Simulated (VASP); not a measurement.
# Bi2Te3 (C2/m) in VASP: single point with PBE

Aim: the single point of Bi2Te3 with PBE.

All numbers are computed with VASP 6.6.1; they aren't measurements. Logs are shortened: lines on timing, memory, paths and dates and some standing lists are left out, and cuts for length are marked.

## 1. The cell of the first run

Symmetry: C2/m, No. 12, monoclinic system. The conventional cell has a = 7.553 Å, b = 4.450 Å, c = 10.943 Å, α = 90.00°, β = 103.30°, γ = 90.00°. Within 4.0 Å of Bi (site symmetry m) lie 6 Te at 3.05 to 3.28 Å. Te (site symmetry 2/m) has 6 Bi at 3.25 to 3.28 Å and 12 Te at 4.38 to 4.56 Å within 4.6 Å. Within 4.1 Å of Te (site symmetry m) lie 3 Bi at 3.05 to 3.08 Å and 3 Te at 4.00 to 4.02 Å.

## 2. Single point, PBE

INCAR reads:

```
SYSTEM = Bi2Te3
ALGO = Normal ; EDIFF = 1E-6
ENCUT = 500 ; GGA = PE
GGA_COMPAT = .False. ; ISIF = 2
ISMEAR = 0 ; KPAR = 8
LASPH = .True. ; LCHARG = .True.
LREAL = .False. ; LVHAR = .True.
LWAVE = .False. ; NBANDS = 32
NELM = 120 ; PREC = Accurate
SIGMA = 0.05
```

KPOINTS reads:

```
k-points
0
Gamma
  8 8 8
  0 0 0
```

POSCAR reads:

```
Bi2Te3
1.0
    2.2248063976      1.2588027211     10.6494745158
   -2.2248063976      1.2588027211     10.6494745158
    0.0000000000     -2.5176054422     10.6494745158
Bi Te
2 3
Direct
    0.3976135335      0.3976135335      0.3976135335
    0.6023864665      0.6023864665      0.6023864665
    0.0000000000      0.0000000000      0.0000000000
    0.2152308500      0.2152308500      0.2152308500
    0.7847691500      0.7847691500      0.7847691500
```

Potentials or basis: VASP PAW PBE potentials, release 64 (Bi_d, Te).

On the command line:

```console
cat potpaw_PBE.64/Bi_d/POTCAR potpaw_PBE.64/Te/POTCAR > POTCAR
mpirun -np 8 vasp_std > vasp.out
```

OUTCAR:

```text
SYSTEM = Bi2Te3
   EDIFF = 1E-6
   ENCUT = 500
   GGA = PE
   ISIF = 2
   ISMEAR = 0
   LASPH = .True.
   LREAL = .False.
   NELM = 120
   PREC = Accurate

 ion  position               nearest neighbor table
   1  0.398  0.398  0.398-   5 3.05   5 3.08   5 3.08   3 3.25   3 3.28   3 3.28
   2  0.602  0.602  0.602-   4 3.05   4 3.08   4 3.08   3 3.25   3 3.28   3 3.28
   3  0.000  0.000  0.000-   2 3.25   1 3.25   2 3.28   2 3.28   1 3.28   1 3.28
   4  0.215  0.215  0.215-   2 3.05   2 3.08   2 3.08
   5  0.785  0.785  0.785-   1 3.05   1 3.08   1 3.08

  LATTYP: Found a base centered monoclinic cell.
 ALAT       =     7.5528163266
 B/A-ratio  =     0.5891329277
 C/A-ratio  =     1.4488659069
 COS(beta)  =    -0.2300649989

  Lattice vectors:

 A1 = (   2.2248063976,   3.7764081633,   0.0000000000)
 A2 = (  -2.2248063976,   3.7764081633,   0.0000000000)
 A3 = (   0.0000000000,  -2.5176054422,  10.6494745158)

Analysis of symmetry for initial positions (statically):
=====================================================================
 Subroutine PRICEL returns:
 Original cell was already a primitive cell.

 Routine SETGRP: Setting up the symmetry group for a
 base centered monoclinic supercell.

 Subroutine GETGRP returns: Found  4 space group operations
 (whereof  4 operations were pure point group operations)
 out of a pool of  4 trial point group operations.

The static configuration has the point symmetry C_2h.

Analysis of symmetry for dynamics (positions and initial velocities):
=====================================================================
 Subroutine PRICEL returns:
 Original cell was already a primitive cell.

 Routine SETGRP: Setting up the symmetry group for a
 base centered monoclinic supercell.

 Subroutine GETGRP returns: Found  4 space group operations
 (whereof  4 operations were pure point group operations)
 out of a pool of  4 trial point group operations.

The dynamic configuration has the point symmetry C_2h.

 Subroutine INISYM returns: Found  4 space group operations
 (whereof  4 operations are pure point group operations),
 and found     1 'primitive' translations

----------------------------------------------------------------------------------------

                                     Primitive cell

  volume of cell :     178.9490

  direct lattice vectors                    reciprocal lattice vectors
     2.224806398  1.258802721 10.649474516     0.224738656  0.132400942  0.031300449
    -2.224806398  1.258802721 10.649474516    -0.224738656  0.132400942  0.031300449
     0.000000000 -2.517605442 10.649474516     0.000000000 -0.264801885  0.031300449

  length of vectors
    10.951970383 10.951970383 10.943018077     0.262711232  0.262711232  0.266645376

  position of ions in fractional coordinates (direct lattice)
     0.397613533  0.397613533  0.397613533
     0.602386467  0.602386467  0.602386467
     0.000000000  0.000000000  0.000000000
     0.215230850  0.215230850  0.215230850
     0.784769150  0.784769150  0.784769150

  ion indices of the primitive-cell ions
   primitive index   ion index
                 1           1
                 2           2
                 3           3
                 4           4
                 5           5

----------------------------------------------------------------------------------------

 KPOINTS: k-points

Automatic generation of k-mesh.
 Grid dimensions read from file:
 generate k-points for:    8    8    8

 Generating k-lattice:

  Cartesian coordinates                     Fractional coordinates (reciprocal lattice)
     0.028092332  0.016550118  0.003912556     0.125000000 -0.000000000  0.000000000
    -0.028092332  0.016550118  0.003912556    -0.000000000  0.125000000  0.000000000
     0.000000000 -0.033100236  0.003912556     0.000000000  0.000000000  0.125000000

  Length of vectors
     0.032838904  0.032838904  0.033330672

  Shift w.r.t. Gamma in fractional coordinates (k-lattice)
     0.000000000  0.000000000  0.000000000

 Subroutine IBZKPT returns following result:
 ===========================================

 Found    150 irreducible k-points:

 Following reciprocal coordinates:
            Coordinates               Weight
  0.000000  0.000000  0.000000      1.000000
  0.125000  0.000000  0.000000      4.000000
  0.250000  0.000000  0.000000      4.000000
  0.375000  0.000000  0.000000      4.000000
  0.500000  0.000000  0.000000      2.000000
  0.125000  0.125000  0.000000      2.000000
[... 16 lines left out ...]
  0.125000  0.000000  0.125000      4.000000
  0.250000  0.000000  0.125000      4.000000
 [... further k-points ...]
   k-points           NKPTS =    150   k-points in BZ     NKDIM =    150   number of bands    NBANDS=     32
   number of dos      NEDOS =    301   number of ions     NIONS =      5
   total plane-waves  NPLWV = 512000
   dimension x,y,z NGX =    80 NGY =   80 NGZ =   80
   dimension x,y,z NGXF=   160 NGYF=  160 NGZF=  160
   ions per type =               2   3
   NGX,Y,Z   is equivalent  to a cutoff of  12.14, 12.14, 12.15 a.u.
   NGXF,Y,Z  is equivalent  to a cutoff of  24.29, 24.29, 24.31 a.u.
 SYSTEM =  Bi2Te3
   PREC   = accura    normal or accurate (medium, high low for compatibility)
   ISTART =      0    job   : 0-new  1-cont  2-samecut
   ICHARG =      2    charge: 1-file 2-atom 10-const
   ISPIN  =      1    spin polarized calculation?
   LNONCOLLINEAR =      F non collinear calculations
   LSORBIT =      F    spin-orbit coupling
   LASPH  =      T    aspherical Exc in radial PAW
   ENCUT  =  500.0 eV  36.75 Ry    6.06 a.u.  19.97 19.97 19.95*2*pi/ulx,y,z
   NELM   =    120;   NELMIN=  2; NELMDL= -5     # of ELM steps
   EDIFF  = 0.1E-05   stopping-criterion for ELM
   LREAL  =      F    real-space projection
   EDIFFG = 0.1E-04   stopping-criterion for IOM
   NSW    =      0    number of steps for IOM
   IBRION =     -1    ionic relax: 0-MD 1-quasi-New 2-CG
   NFREE  =      0    steps in history (QN), initial steepest desc. (CG)
   ISIF   =      2    stress and relaxation
   ISYM   =      2    0-nonsym 1-usesym 2-fastsym
   POTIM  = 0.5000    time-step for ionic-motion
   TEBEG  =    0.0;   TEEND  =   0.0 temperature during run
   PSTRESS=    0.0 pullay stress
   NELECT =      48.0000    total number of electrons
   NUPDOWN=      -1.0000    fix difference up-down
   EMIN   =  10.00;   EMAX   =-10.00  energy-range for DOS
   EFERMI =   0.00;   METHOD = LEGACY
   ISMEAR =     0;   SIGMA  =   0.05  broadening in eV -4-tet -1-fermi 0-gaus
   EFERMI_NEDOS =   21; number of points for ismear=-14 and -15
   IALGO  =     38    algorithm
   IMIX   =      4    mixing-type and parameters
     AMIX     =   0.40;   BMIX     =  1.00
     AMIX_MAG =   1.60;   BMIX_MAG =  1.00
  volume/ion in A,a.u.               =      35.79       241.52
  Fermi-wavevector in a.u.,A,eV,Ry     =   1.055793  1.995160 15.166400  1.114699
  Thomas-Fermi vector in A             =   2.191005
   LORBIT       =      0    0 simple, 1 ext, 2 COOP (PROOUT), +10 PAW based schemes
   GGA     = PE    functional components
   LHFCALC =     F    Hartree Fock is set to
   AEXX    =    0.0000 exact exchange contribution
   IVDW    =     0    specifies the selected vdW correction
   LEPSILON=     F    determine dielectric tensor
   LRPA    =     F    only Hartree local field effects (RPA)
 non-spin polarized calculation
 Gauss-broadening in eV      SIGMA  =   0.05
  energy-cutoff  :      500.00
  volume of cell :      178.95
 maximum number of plane-waves:      4572
   NGX = 39   NGY = 39   NGZ = 39

 number of electron      48.0000005 magnetization

 Free energy of the ion-electron system (eV)
  ---------------------------------------------------
  ext. energy  EPLUGINS =         0.00000000
  ---------------------------------------------------
  free energy    TOTEN  =       -18.38334156 eV

  energy without entropy =      -18.38334156  energy(sigma->0) =      -18.38334156

 E-fermi :   5.6181     XC(G=0):  -9.0371

 val. band max:        5.3511749747   @ k =   0.0000   0.0000   0.0000
 cond. band min:       5.8605903612   @ k =   0.0000   0.0000   0.0000
 fundamental gap:      0.5094153865
 Fermi energy:         5.6181036059

 k-point     1 :       0.0000    0.0000    0.0000
  band No.  band energies     occupation
      1     -17.6411      2.00000
      2     -17.6399      2.00000
      3     -17.6379      2.00000
      4     -17.6367      2.00000
      5     -17.6325      2.00000
      6     -17.6313      2.00000
[... 24 lines left out ...]
     31      10.4530      0.00000
     32      11.4046      0.00000

 k-point     2 :       0.1250    0.0000    0.0000
  band No.  band energies     occupation
      1     -17.6418      2.00000
      2     -17.6404      2.00000
      3     -17.6367      2.00000
      4     -17.6356      2.00000
      5     -17.6317      2.00000
      6     -17.6303      2.00000
[... 24 lines left out ...]
     31      10.2424      0.00000
     32      10.7328      0.00000

 k-point     3 :       0.2500    0.0000    0.0000
  band No.  band energies     occupation
      1     -17.6446      2.00000
      2     -17.6429      2.00000
      3     -17.6341      2.00000
      4     -17.6328      2.00000
      5     -17.6306      2.00000
      6     -17.6299      2.00000
[... 24 lines left out ...]
     31       9.5114      0.00000
     32      11.0962      0.00000

 k-point     4 :       0.3750    0.0000    0.0000
  band No.  band energies     occupation
      1     -17.6481      2.00000
      2     -17.6460      2.00000
      3     -17.6334      2.00000
      4     -17.6322      2.00000
      5     -17.6313      2.00000
      6     -17.6305      2.00000
[... 654 lines left out ...]
     31      10.2583      0.00000
     32      10.7080      0.00000

 k-point    23 :       0.1250    0.0000    0.1250
  band No.  band energies     occupation
      1     -17.6418      2.00000
      2     -17.6404      2.00000
      3     -17.6367      2.00000
      4     -17.6356      2.00000
      5     -17.6316      2.00000
      6     -17.6303      2.00000
[... 24 lines left out ...]
     31      10.2896      0.00000
     32      10.6919      0.00000

 k-point    24 :       0.2500    0.0000    0.1250
  band No.  band energies     occupation
      1     -17.6434      2.00000
      2     -17.6421      2.00000
      3     -17.6346      2.00000
      4     -17.6342      2.00000
      5     -17.6294      2.00000
      6     -17.6288      2.00000
[... 24 lines left out ...]
     31      10.1391      0.00000
     32      10.2457      0.00000

 [... further k-points ...]

------------------------ aborting loop because EDIFF is reached ----------------------------------------

  FORCE on cell =-STRESS in cart. coord.  units (eV):
  Direction    XX          YY          ZZ          XY          YZ          ZX
  --------------------------------------------------------------------------------------
  -------------------------------------------------------------------------------------
  Total        0.4376040      1.8221680      0.8278679      0.0000000      0.5621639      0.0000000
  in kB        3.9179825     16.3143464      7.4121171      0.0000000      5.0332003      0.0000000
  external PRESSURE =       9.2148153 kB  Pullay stress =       0.0000000 kB

 VOLUME and BASIS-vectors are now :
 -----------------------------------------------------------------------------
  energy-cutoff  :      500.00
  volume of cell :      178.95
      direct lattice vectors                 reciprocal lattice vectors
     2.224806398  1.258802721 10.649474516     0.224738656  0.132400942  0.031300449
    -2.224806398  1.258802721 10.649474516    -0.224738656  0.132400942  0.031300449
     0.000000000 -2.517605442 10.649474516     0.000000000 -0.264801885  0.031300449

 POSITION                                       TOTAL-FORCE (eV/Angst)
 -----------------------------------------------------------------------------------
      0.00000      0.00000     12.70313         0.000000     -0.031182     -0.060705
      0.00000      0.00000     19.24530         0.000000      0.031182      0.060705
      0.00000      0.00000      0.00000         0.000000      0.000000     -0.000000
      0.00000      0.00000      6.87629         0.000000     -0.082347     -0.124684
      0.00000      0.00000     25.07214         0.000000      0.082347      0.124684
 -----------------------------------------------------------------------------------
    total drift:                                0.000000      0.000000      0.000000

  FREE ENERGIE OF THE ION-ELECTRON SYSTEM (eV)
  ---------------------------------------------------
  free  energy   TOTEN  =       -18.3833415638 eV

  energy  without entropy=      -18.3833415638  energy(sigma->0) =      -18.38334156
```

It took 13 min on 8 MPI ranks of Intel Xeon Platinum 8275CL at 3.00GHz (Skylake/Cascade Lake), shared host; peak memory 1.5 GiB.

Results:

* Free energy: -18.3833 eV
* Pressure: 0.9 GPa
* Largest force: 0.149 eV/Å
* Band gap on the k mesh: 0.51 eV

Forces on the atoms (eV/Å):
```
Bi   0.000 -0.031 -0.061
Bi   0.000  0.031  0.061
Te   0.000  0.000  0.000
Te   0.000 -0.082 -0.125
Te   0.000  0.082  0.125
```

Caveat: spin-orbit coupling is left out, which moves the levels of the heavy elements.
